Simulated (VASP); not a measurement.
Runs of VASP 6.6.1 on RaTe. The structure is that of space group P6_3/mmc (No. 194), or close to it. The cells are those of the table. 

```tsv
task	cell	k mesh	cutoff (eV)	gap on the mesh (eV)	pressure (GPa)
relaxation of shape and atoms at fixed volume	relaxed from a = 5.355, b = 5.355, c = 9.208 Å, angles 90.0, 90.0, 120.0°, 4 atoms	4 × 4 × 4	600	1.56	-3.9
relaxation of shape and atoms at fixed volume	relaxed from a = 4.942, b = 4.942, c = 8.686 Å, angles 90.0, 90.0, 120.0°, 4 atoms	6 × 6 × 4	600	1.82	0.0
single point	a = 5.796, b = 5.796, c = 8.079 Å, angles 90.0, 90.0, 120.0°, 4 atoms	4 × 4 × 4	520	(a)	-4.0
single point	a = 5.355, b = 5.355, c = 9.208 Å, angles 90.0, 90.0, 120.0°, 4 atoms	4 × 4 × 4	520	1.57	-3.9
single point	a = 4.942, b = 4.942, c = 8.686 Å, angles 90.0, 90.0, 120.0°, 4 atoms	6 × 6 × 4	520	1.82	0.0
```

Alike in all rows: level PBEsol; potentials or basis VASP PAW PBE potentials, release 64 (Ra_sv, Te); no spin polarisation; smearing gaussian 0.05 eV.

**Question.** Fill in the values left out.

**Answer.** (a) 0.65.

Caveats: the PAW data sets were made with another functional, which shifts forces and pressure a little; spin-orbit coupling is left out, which moves the levels of the heavy elements; the stress differs along the axes, from -6 to 0 GPa (at least some runs); the cell stands under tension (at least some runs).

A k mesh can miss the band edges, and the runs leave out spin-orbit coupling on Ra, Te.

Wall times with 4 atoms in the input: PBEsol cell relaxation (2 runs), 65 to 81 s each; PBEsol single point (3 runs), 46 to 88 s each. They ran on one MPI rank of AMD EPYC 9R45 (Zen 5). Launch command: `mpirun -np 1 vasp_std > vasp.out`. This isn't a like-for-like benchmark. The hosts were shared, so the times are rough.
